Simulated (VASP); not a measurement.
Write the native input for VASP 6.6.1 that does the following.

```yaml
Task: relaxation of cell and atoms
Functional: PBEsol
Potentials_or_basis: VASP PAW PBE potentials, release 64 (Ir)
Cutoff: 600 eV
k_mesh: 12 × 12 × 8
Occupations: gaussian, width 0.15 eV
Spin: no spin polarisation
Dipole_correction: no
Further_INCAR_settings: ALGO = Fast; EDIFF = 1e-07; IBRION = 2; EDIFFG = -0.01; NSW = 100; ISIF = 3
```

The structure of Ir lies in POSCAR:

```
Ir
1.0
    2.4813367897     -0.0591678908      0.0713053273
   -1.2919092914      2.2801082307     -0.1030494659
    0.1155949592     -0.1261611322      4.5948059763
Ir
2
Direct
    0.6386852093      0.3623853337      0.7534614296
    0.3613147907      0.6376146663      0.2465385704
```

One way to write it, as run:

INCAR

```
SYSTEM = Ir
  PREC = Accurate
  ENCUT = 600
  EDIFF = 1E-7
  ISMEAR = 0
  SIGMA = 0.15
  LREAL = .False.
  LASPH = .True.
  NELM = 80
  ALGO = Fast
  ISIF = 3
  LWAVE = .False.
  LCHARG = .False.
  GGA = PS
  IBRION = 2
  NSW = 100
  EDIFFG = -0.01
```

KPOINTS

```
regular mesh
0
Gamma
  12 12 8
  0 0 0
```

Potentials or basis: VASP PAW PBE potentials, release 64 (Ir).

Command:

```bash
$ cat potpaw_PBE.64/Ir/POTCAR > POTCAR
$ mpirun -np 1 vasp_std > vasp.out
```

It gave:

The relaxed volume is 14.15 Å³/atom and the relaxed cell is a = 2.719 Å, b = 2.719 Å, c = 4.420 Å, α = 90.03°, β = 89.97°, γ = 120.00°. The space group after relaxing (to 0.1 Å) is P6_3/mmc (No. 194) and the pressure after relaxing is 0.0 GPa. The largest force after relaxing is 0.006 eV/Å. The band gap on the k mesh is zero (bands 9 and 10 overlap by 3.36 eV).

Caveat: the PAW data sets were made with another functional, which shifts forces and pressure a little; spin-orbit coupling is left out, which moves the levels of the heavy elements.

Wall time 52 min on 1 thread of Intel(R) Xeon(R) 6975P-C (Granite Rapids), with other jobs on the host, peak memory 0.4 GiB.
